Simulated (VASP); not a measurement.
# GaN in VASP: notebook

Runs on GaN. Level: r2SCAN. Tasks: single point.

Everything below comes from runs of VASP 6.6.1. Logs are shortened: lines on timing, memory, paths and dates and some standing lists are left out, and cuts for length are marked.

## (1) The cell of the first run

Symmetry: I-4m2, No. 119, tetragonal system. The conventional cell has a = 3.196 Å, b = 3.196 Å, c = 4.474 Å, α = 90.00°, β = 90.00°, γ = 90.00°. Ga (site symmetry -4m2) has 4 N at 1.95 Å within 2.6 Å. Within 2.6 Å of N (site symmetry -4m2) lie 4 Ga at 1.95 Å.

## (2) Single point, r2SCAN (film at in-plane strain +0.005)

Input file POSCAR:

```
GaN
1.0
    2.2601897605      2.2601897605      0.0000000000
   -2.2601897605      2.2601897605      0.0000000000
    0.0000000000      2.2601897605      2.2368121672
Ga N
1 1
Direct
    0.0000000000      0.0000000000      0.0000000000
    0.2500000000      0.7500000000      0.5000000000
```

Input file INCAR.step1:

```
ALGO = Normal
EDIFF = 1E-5
ENCUT = 1460
GGA = PE
GGA_COMPAT = False
ISMEAR = 0
LASPH = True
LCHARG = False
LREAL = False
LWAVE = True
NBANDS = 16
NELM = 120
PREC = Accurate
SIGMA = 0.01
```

Input file INCAR.step2:

```
ALGO = Normal
EDIFF = 1E-6
ENCUT = 1460
GGA_COMPAT = False
ISIF = 2
ISMEAR = 0
ISTART = 1
LASPH = True
LCHARG = True
LELF = True
LMIXTAU = True
LREAL = False
LVHAR = True
LWAVE = False
METAGGA = R2SCAN
NBANDS = 16
NELM = 120
PREC = Accurate
SIGMA = 0.01
```

Input file KPOINTS:

```
k-points
0
Gamma
  10 10 10
```

Potentials or basis: VASP PAW PBE potentials, release 64 (Ga_d, N_h).

On the command line:

```bash
cat potpaw_PBE.64/Ga_d/POTCAR potpaw_PBE.64/N_h/POTCAR > POTCAR
cp INCAR.step1 INCAR
mpirun -np 1 vasp_std > vasp.out
cp INCAR.step2 INCAR
mpirun -np 1 vasp_std > vasp.out
```

OUTCAR:

```text
EDIFF = 1E-6
   ENCUT = 1460
   ISIF = 2
   ISMEAR = 0
   ISTART = 1
   LASPH = True
   LREAL = False
   METAGGA = R2SCAN
   NELM = 120
   PREC = Accurate

 ion  position               nearest neighbor table
   1  0.000  0.000  0.000-   2 1.95   2 1.95   2 1.95   2 1.95
   2  0.250  0.750  0.500-   1 1.95   1 1.95   1 1.95   1 1.95

  LATTYP: Found a body centered tetragonal cell.
 ALAT       =     3.1963910128
 C/A-ratio  =     1.3995860696

  Lattice vectors:

 A1 = (   2.2601897605,   0.0000000000,  -2.2368121672)
 A2 = (  -2.2601897605,   0.0000000000,  -2.2368121672)
 A3 = (   0.0000000000,   2.2601897605,   2.2368121672)

Analysis of symmetry for initial positions (statically):
=====================================================================
 Subroutine PRICEL returns:
 Original cell was already a primitive cell.

 Routine SETGRP: Setting up the symmetry group for a
 body centered tetragonal supercell.

 Subroutine GETGRP returns: Found  8 space group operations
 (whereof  8 operations were pure point group operations)
 out of a pool of 16 trial point group operations.

The static configuration has the point symmetry D_2d.

Analysis of symmetry for dynamics (positions and initial velocities):
=====================================================================
 Subroutine PRICEL returns:
 Original cell was already a primitive cell.

 Routine SETGRP: Setting up the symmetry group for a
 body centered tetragonal supercell.

 Subroutine GETGRP returns: Found  8 space group operations
 (whereof  8 operations were pure point group operations)
 out of a pool of 16 trial point group operations.

The dynamic configuration has the point symmetry D_2d.

 Subroutine INISYM returns: Found  8 space group operations
 (whereof  8 operations are pure point group operations),
 and found     1 'primitive' translations

----------------------------------------------------------------------------------------

                                     Primitive cell

  volume of cell :      22.8533

  direct lattice vectors                    reciprocal lattice vectors
     2.260189760  2.260189760  0.000000000     0.221220363  0.221220363 -0.223532404
    -2.260189760  2.260189760  0.000000000    -0.221220363  0.221220363 -0.223532404
     0.000000000  2.260189760  2.236812167     0.000000000  0.000000000  0.447064807

  length of vectors
     3.196391013  3.196391013  3.179903524     0.384504400  0.384504400  0.447064807

  position of ions in fractional coordinates (direct lattice)
     0.000000000  0.000000000  0.000000000
     0.250000000  0.750000000  0.500000000

  ion indices of the primitive-cell ions
   primitive index   ion index
                 1           1
                 2           2

----------------------------------------------------------------------------------------

 KPOINTS: k-points

Automatic generation of k-mesh.
 Grid dimensions read from file:
 generate k-points for:   10   10   10

 Generating k-lattice:

  Cartesian coordinates                     Fractional coordinates (reciprocal lattice)
     0.022122036  0.022122036 -0.022353240     0.100000000  0.000000000 -0.000000000
    -0.022122036  0.022122036 -0.022353240     0.000000000  0.100000000 -0.000000000
     0.000000000  0.000000000  0.044706481     0.000000000  0.000000000  0.100000000

  Length of vectors
     0.038450440  0.038450440  0.044706481

  Shift w.r.t. Gamma in fractional coordinates (k-lattice)
     0.000000000  0.000000000  0.000000000

 Subroutine IBZKPT returns following result:
 ===========================================

 Found    102 irreducible k-points:

 Following reciprocal coordinates:
            Coordinates               Weight
  0.000000  0.000000  0.000000      1.000000
  0.100000  0.000000  0.000000      8.000000
  0.200000  0.000000  0.000000      8.000000
  0.300000  0.000000  0.000000      8.000000
  0.400000  0.000000  0.000000      8.000000
  0.500000  0.000000  0.000000      4.000000
[... 16 lines left out ...]
  0.300000  0.300000  0.000000      8.000000
  0.400000  0.300000  0.000000     16.000000
 [... further k-points ...]
   k-points           NKPTS =    102   k-points in BZ     NKDIM =    102   number of bands    NBANDS=     16
   number of dos      NEDOS =    301   number of ions     NIONS =      2
   total plane-waves  NPLWV =  64000
   dimension x,y,z NGX =    40 NGY =   40 NGZ =   40
   dimension x,y,z NGXF=    80 NGYF=   80 NGZF=   80
   ions per type =               1   1
   NGX,Y,Z   is equivalent  to a cutoff of  20.80, 20.80, 20.91 a.u.
   NGXF,Y,Z  is equivalent  to a cutoff of  41.61, 41.61, 41.82 a.u.
 SYSTEM =  unknown system
   PREC   = accura    normal or accurate (medium, high low for compatibility)
   ISTART =      1    job   : 0-new  1-cont  2-samecut
   ICHARG =      0    charge: 1-file 2-atom 10-const
   ISPIN  =      1    spin polarized calculation?
   LNONCOLLINEAR =      F non collinear calculations
   LSORBIT =      F    spin-orbit coupling
   LASPH  =      T    aspherical Exc in radial PAW
   ENCUT  = 1460.0 eV 107.31 Ry   10.36 a.u.   9.96  9.96  9.91*2*pi/ulx,y,z
   NELM   =    120;   NELMIN=  2; NELMDL=  0     # of ELM steps
   EDIFF  = 0.1E-05   stopping-criterion for ELM
   LREAL  =      F    real-space projection
   EDIFFG = 0.1E-04   stopping-criterion for IOM
   NSW    =      0    number of steps for IOM
   IBRION =     -1    ionic relax: 0-MD 1-quasi-New 2-CG
   NFREE  =      0    steps in history (QN), initial steepest desc. (CG)
   ISIF   =      2    stress and relaxation
   ISYM   =      2    0-nonsym 1-usesym 2-fastsym
   POTIM  = 0.5000    time-step for ionic-motion
   TEBEG  =    0.0;   TEEND  =   0.0 temperature during run
   PSTRESS=    0.0 pullay stress
   NELECT =      18.0000    total number of electrons
   NUPDOWN=      -1.0000    fix difference up-down
   EMIN   =  10.00;   EMAX   =-10.00  energy-range for DOS
   EFERMI =   0.00;   METHOD = LEGACY
   ISMEAR =     0;   SIGMA  =   0.01  broadening in eV -4-tet -1-fermi 0-gaus
   EFERMI_NEDOS =   21; number of points for ismear=-14 and -15
   IALGO  =     38    algorithm
   IMIX   =      4    mixing-type and parameters
     AMIX     =   0.40;   BMIX     =  1.00
     AMIX_MAG =   1.60;   BMIX_MAG =  1.00
  volume/ion in A,a.u.               =      11.43        77.11
  Fermi-wavevector in a.u.,A,eV,Ry     =   1.511875  2.857030 31.099736  2.285766
  Thomas-Fermi vector in A             =   2.621874
   LORBIT       =      0    0 simple, 1 ext, 2 COOP (PROOUT), +10 PAW based schemes
   METAGGA = R2SCAN    functional components
   LHFCALC =     F    Hartree Fock is set to
   AEXX    =    0.0000 exact exchange contribution
   IVDW    =     0    specifies the selected vdW correction
   LEPSILON=     F    determine dielectric tensor
   LRPA    =     F    only Hartree local field effects (RPA)
 non-spin polarized calculation
 Gauss-broadening in eV      SIGMA  =   0.01
  energy-cutoff  :     1460.00
  volume of cell :       22.85
 maximum number of plane-waves:      2914
   NGX = 19   NGY = 19   NGZ = 19

 number of electron      17.9999999 magnetization

 Free energy of the ion-electron system (eV)
  ---------------------------------------------------
  ext. energy  EPLUGINS =         0.00000000
  ---------------------------------------------------
  free energy    TOTEN  =       -21.89997884 eV

  energy without entropy =      -21.89997884  energy(sigma->0) =      -21.89997884

 E-fermi :   5.5293     XC(G=0): -12.6359

 val. band max:        5.3606553975   @ k =   0.0000   0.0000   0.0000
 cond. band min:       7.4560771295   @ k =   0.0000   0.0000   0.0000
 fundamental gap:      2.0954217319
 Fermi energy:         5.5293347531

 k-point     1 :       0.0000    0.0000    0.0000
  band No.  band energies     occupation
      1     -11.4158      2.00000
      2      -8.5077      2.00000
      3      -8.5077      2.00000
      4      -8.4969      2.00000
      5      -8.1518      2.00000
      6      -8.1515      2.00000
[... 8 lines left out ...]
     15      24.9509      0.00000
     16      24.9509      0.00000

 k-point     2 :       0.1000    0.0000    0.0000
  band No.  band energies     occupation
      1     -11.3049      2.00000
      2      -8.4934      2.00000
      3      -8.4872      2.00000
      4      -8.4628      2.00000
      5      -8.1529      2.00000
      6      -8.1528      2.00000
[... 8 lines left out ...]
     15      23.6225      0.00000
     16      23.8967      0.00000

 k-point     3 :       0.2000    0.0000    0.0000
  band No.  band energies     occupation
      1     -11.0213      2.00000
      2      -8.4600      2.00000
      3      -8.4528      2.00000
      4      -8.3020      2.00000
      5      -8.1524      2.00000
      6      -8.1507      2.00000
[... 8 lines left out ...]
     15      22.7930      0.00000
     16      22.9736      0.00000

 k-point     4 :       0.3000    0.0000    0.0000
  band No.  band energies     occupation
      1     -10.7039      2.00000
      2      -8.4290      2.00000
      3      -8.4214      2.00000
      4      -8.1410      2.00000
      5      -8.1366      2.00000
      6      -7.9253      2.00000
[... 8 lines left out ...]
     15      23.3998      0.00000
     16      23.4362      0.00000
[... 324 lines left out ...]
 k-point    22 :      -0.2000    0.2000    0.0000
  band No.  band energies     occupation
      1     -10.9004      2.00000
      2      -8.4052      2.00000
      3      -8.3980      2.00000
      4      -8.3484      2.00000
      5      -8.1440      2.00000
      6      -8.1240      2.00000
[... 8 lines left out ...]
     15      27.0053      0.00000
     16      27.7333      0.00000

 k-point    23 :       0.3000    0.3000    0.0000
  band No.  band energies     occupation
      1     -10.3115      2.00000
      2      -8.3843      2.00000
      3      -8.2988      2.00000
      4      -8.1791      2.00000
      5      -8.1492      2.00000
      6      -6.7712      2.00000
[... 8 lines left out ...]
     15      23.9682      0.00000
     16      28.8880      0.00000

 k-point    24 :       0.4000    0.3000    0.0000
  band No.  band energies     occupation
      1     -10.2660      2.00000
      2      -8.3729      2.00000
      3      -8.2652      2.00000
      4      -8.2078      2.00000
      5      -8.1204      2.00000
      6      -6.5632      2.00000
[... 8 lines left out ...]
     15      26.0484      0.00000
     16      29.1100      0.00000

 [... further k-points ...]
[... 5 lines left out ...]
  --------------------------------------------------------------------------------------
  -------------------------------------------------------------------------------------
  Total       -0.0522185     -0.0522185      0.1351531      0.0000000      0.0000000      0.0000000
  in kB       -3.6608796     -3.6608796      9.4751778      0.0000000      0.0000000      0.0000000
  external PRESSURE =       0.7178062 kB  Pullay stress =       0.0000000 kB

 VOLUME and BASIS-vectors are now :
 -----------------------------------------------------------------------------
  energy-cutoff  :     1460.00
  volume of cell :       22.85
      direct lattice vectors                 reciprocal lattice vectors
     2.260189760  2.260189760  0.000000000     0.221220363  0.221220363 -0.223532404
    -2.260189760  2.260189760  0.000000000    -0.221220363  0.221220363 -0.223532404
     0.000000000  2.260189760  2.236812167     0.000000000  0.000000000  0.447064807

 POSITION                                       TOTAL-FORCE (eV/Angst)
 -----------------------------------------------------------------------------------
      0.00000      0.00000      0.00000         0.000000      0.000000      0.000000
     -1.13009      3.39028      1.11841        -0.000000     -0.000000      0.000000
 -----------------------------------------------------------------------------------
    total drift:                               -0.000000      0.000000      0.000000

  FREE ENERGIE OF THE ION-ELECTRON SYSTEM (eV)
  ---------------------------------------------------
  free  energy   TOTEN  =       -21.8999788413 eV

  energy  without entropy=      -21.8999788413  energy(sigma->0) =      -21.89997884
```

Run time: 7.4 min. Hardware: 1 thread of Intel Xeon Platinum 8259CL at 2.50GHz (Skylake/Cascade Lake), shared host; peak memory 0.4 GiB.

Results:

| Quantity | Value |
| --- | --- |
| Free energy | -21.9000 eV |
| Pressure | 0.1 GPa |
| Band gap on the k mesh | 2.10 eV |

Stress tensor (GPa, compression positive):
```
-0.37  0.00  0.00
 0.00 -0.37  0.00
 0.00  0.00  0.95
```

Caveat: the cell differs from its parent crystal (film at in-plane strain +0.005); the PAW data sets were made with another functional, which shifts forces and pressure a little.

## (3) Single point, r2SCAN (in-plane strain -0.005, then relaxed in part)

Input file POSCAR:

```
GaN
1.0
    2.2377003102      2.2377003102      0.0000000000
   -2.2377003102      2.2377003102      0.0000000000
    0.0000000000      2.2377003102      2.2609022878
Ga N
1 1
Direct
    0.0000000000      0.0000000000      0.0000000000
    0.2500000000      0.7500000000      0.5000000000
```

Input file INCAR.step1:

```
PREC = Accurate
ENCUT = 1460
ISMEAR = 0
SIGMA = 0.01
LREAL = False
LASPH = True
NELM = 120
NBANDS = 16
GGA = PE
ALGO = Normal
EDIFF = 1E-5
LWAVE = True
LCHARG = False
GGA_COMPAT = False
```

Input file INCAR.step2:

```
PREC = Accurate
ENCUT = 1460
EDIFF = 1E-6
ISMEAR = 0
SIGMA = 0.01
LREAL = False
LASPH = True
NELM = 120
ALGO = Normal
ISIF = 2
LWAVE = False
LCHARG = True
METAGGA = R2SCAN
LMIXTAU = True
LELF = True
LVHAR = True
NBANDS = 16
ISTART = 1
GGA_COMPAT = False
```

Input file KPOINTS:

```
regular mesh
0
Gamma
  10 10 10
```

Potentials or basis: VASP PAW PBE potentials, release 64 (Ga_d, N_h).

On the command line:

```bash
cat potpaw_PBE.64/Ga_d/POTCAR potpaw_PBE.64/N_h/POTCAR > POTCAR
cp INCAR.step1 INCAR
mpirun -np 1 vasp_std > vasp.out
cp INCAR.step2 INCAR
mpirun -np 1 vasp_std > vasp.out
```

Run time: 5.4 min. Hardware: 1 thread of Intel Xeon Platinum 8488C (Sapphire Rapids), shared host; peak memory 0.39 GiB.

It converged, with:

```yaml
Free_energy: -21.8985 eV
Pressure: 1.9 GPa
Band_gap_on_the_k_mesh: 2.17 eV
```

Stress tensor (GPa, compression positive):
```
2.38 0.00 0.00
0.00 2.38 0.00
0.00 0.00 1.02
```

Levels at points of the mesh, in eV from the valence-band top:
| k point | band 5 | band 6 | band 7 | band 8 | band 9 | band 10 | band 11 | band 12 | band 13 | band 14 |
| --- | --- | --- | --- | --- | --- | --- | --- | --- | --- | --- |
| (0.00, 0.00, 0.00) | -13.49 | -13.49 | -0.05 | 0.00 | 0.00 | 2.17 | 11.05 | 11.05 | 11.08 | 18.69 |
| (0.50, 0.00, 0.00) | -13.44 | -12.37 | -7.24 | -1.07 | -0.99 | 5.22 | 9.48 | 10.97 | 11.12 | 16.58 |
| (0.50, 0.50, 0.00) | -13.41 | -11.97 | -6.24 | -2.87 | -2.86 | 3.73 | 7.24 | 12.69 | 14.90 | 15.16 |
| (0.00, 0.00, 0.50) | -13.42 | -12.02 | -6.35 | -2.78 | -2.78 | 3.80 | 7.41 | 12.54 | 15.08 | 15.08 |

Caveat: the cell differs from its parent crystal (in-plane strain -0.005, then relaxed in part); the PAW data sets were made with another functional, which shifts forces and pressure a little.

## (4) Single point, r2SCAN

This run uses another cell than the first one, of 11.37 Å³/atom.

Input file POSCAR:

```
GaN
1.0
    2.2489450353      2.2489450353      0.0000000000
   -2.2489450353      2.2489450353      0.0000000000
    0.0000000000      2.2489450353      2.2489450353
Ga N
1 1
Direct
    0.0000000000      0.0000000000      0.0000000000
    0.2500000000      0.7500000000      0.5000000000
```

Input file INCAR.step1:

```
SYSTEM = GaN
ALGO     = Normal         ! electronic algorithm
EDIFF    = 1E-5           ! SCF threshold, eV
ENCUT    = 1460           ! plane-wave cutoff, eV
GGA      = PE             ! functional
GGA_COMPAT= .False.      
ISMEAR   = 0              ! smearing method
LASPH    = .True.         ! aspherical terms in the spheres
LCHARG   = .False.        ! write CHGCAR
LREAL    = .False.        ! projectors in reciprocal space
LWAVE    = .True.         ! write WAVECAR
NBANDS   = 16             ! bands
NELM     = 120            ! most SCF steps
PREC     = Accurate       ! precision mode
SIGMA    = 0.01           ! smearing width, eV
```

Input file INCAR.step2:

```
SYSTEM = GaN
ALGO     = Normal         ! electronic algorithm
EDIFF    = 1E-6           ! SCF threshold, eV
ENCUT    = 1460           ! plane-wave cutoff, eV
GGA_COMPAT= .False.      
ISIF     = 2              ! what is computed and relaxed
ISMEAR   = 0              ! smearing method
ISTART   = 1            
LASPH    = .True.         ! aspherical terms in the spheres
LCHARG   = .False.        ! write CHGCAR
LMIXTAU  = .True.       
LREAL    = .False.        ! projectors in reciprocal space
LWAVE    = .False.        ! write WAVECAR
METAGGA  = R2SCAN         ! meta-GGA
NBANDS   = 16             ! bands
NELM     = 120            ! most SCF steps
PREC     = Accurate       ! precision mode
SIGMA    = 0.01           ! smearing width, eV
```

Input file KPOINTS:

```
k-points
0
Gamma
  10 10 10
  0 0 0
```

On the command line:

```bash
cat potpaw_PBE.64/Ga_d/POTCAR potpaw_PBE.64/N_h/POTCAR > POTCAR
cp INCAR.step1 INCAR
mpirun -np 1 vasp_std > vasp.out
cp INCAR.step2 INCAR
mpirun -np 1 vasp_std > vasp.out
```

It took 4 min on 1 thread of AMD EPYC 7R13 (Zen 3), shared host; peak memory 0.29 GiB.

It converged, with:

| Item | Value |
| --- | --- |
| Free energy | -21.9002 eV |
| Pressure | 1.0 GPa |
| Band gap on the k mesh | 2.16 eV |

Levels at points of the mesh, in eV from the valence-band top:
```
           k point  band 7  band 8  band 9  band 10  band 11  band 12
(0.00, 0.00, 0.00)    0.00    0.00    0.00     2.16    11.05    11.05
(0.50, 0.00, 0.00)   -7.19   -1.00   -1.00     5.21     9.47    11.03
(0.50, 0.50, 0.00)   -6.24   -2.80   -2.80     3.77     7.28    12.62
```

Caveat: the PAW data sets were made with another functional, which shifts forces and pressure a little.

## (5) The runs side by side

```csv
cell,gap on the mesh (eV),pressure (GPa)
"a = 3.196, b = 3.196, c = 3.180 Å, angles 59.8, 59.8, 90.0°, 2 atoms",2.10,0.1
"a = 3.165, b = 3.165, c = 3.181 Å, angles 60.2, 60.2, 90.0°, 2 atoms",2.17,1.9
"a = 3.180 Å, angles 60.0, 60.0, 90.0°, 2 atoms",2.16,1.0
```

Alike in all rows: task single point; level r2SCAN; potentials or basis VASP PAW PBE potentials, release 64 (Ga_d, N_h); no spin polarisation; k mesh 10 × 10 × 10; cutoff (eV) 1460; smearing gaussian 0.01 eV.

Caveats: the PAW data sets were made with another functional, which shifts forces and pressure a little.

Total energies depend on the potentials used, so only differences within one code and one set of settings carry meaning.
